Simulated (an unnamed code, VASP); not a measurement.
## TePtSe: VASP beside the unnamed code

```
CELL_PARAMETERS angstrom
3.84960 0.00000 0.00000
-1.92480 3.33386 0.00000
0.00000 0.00000 30.37600
ATOMIC_POSITIONS crystal
Pt 0.00000 0.00000 0.36333
Se 0.33333 0.66667 0.40621
Te 0.66667 0.33333 0.31685
```

Alike in both runs: functional r2SCAN; k mesh 9 × 9 × 1; occupations fermi-dirac, width 0.02 eV; no spin polarisation.

The unnamed code relaxed the structure, and its values are those at the end. VASP's run is a single point on that final structure, the one shown.

```csv
,VASP,unnamed code
version,VASP 6.6.1,unnamed code
potentials or method,"VASP PAW PBE potentials, release 64 (Pt, Se, Te)","PAW with the unnamed code's default frozen-core files, scalar-relativistic"
plane-wave cutoff (eV),440,500
valence electrons in the cell,22,50
```

VASP gave:

- gap on the k mesh at the Fermi level (eV): 1.17
- rms of the force components (eV/Å): 0.004

Q: Estimate the unnamed code's values.

A: gap on the k mesh at the Fermi level (eV): 1.17; rms of the force components (eV/Å): 0.001.

VASP's potentials were made for PBE, not for r2SCAN. With one functional, cell and mesh, what is left measures potentials, basis and numerics. VASP's potentials hold 22 valence electrons a cell and the unnamed code's 50, so a difference there can come from the potentials and not from the codes. The unnamed code's warnings: slab cell height set, xc potential rough in thin density.

Spin-orbit coupling is off throughout.

How long it took:

|  | VASP | unnamed code |
| --- | --- | --- |
| wall time | not given | 297 s |
| run on | 1 core | 1 thread |
| processor | Intel Xeon 8259CL | Arm Neoverse V1 |
| launch command | `mpirun -np 1 vasp_std > vasp.out` | `dft run input.yaml --threads 1 --pin off --max-ram 3584MiB --backend cpu --events-out ev --progress --plain --runs-dir out` |

Each run was timed once on a shared host, so it is rough. The unnamed code's time covers its whole relaxation, of 7 steps. The unnamed code was a development build. These times show the scale of the cost.
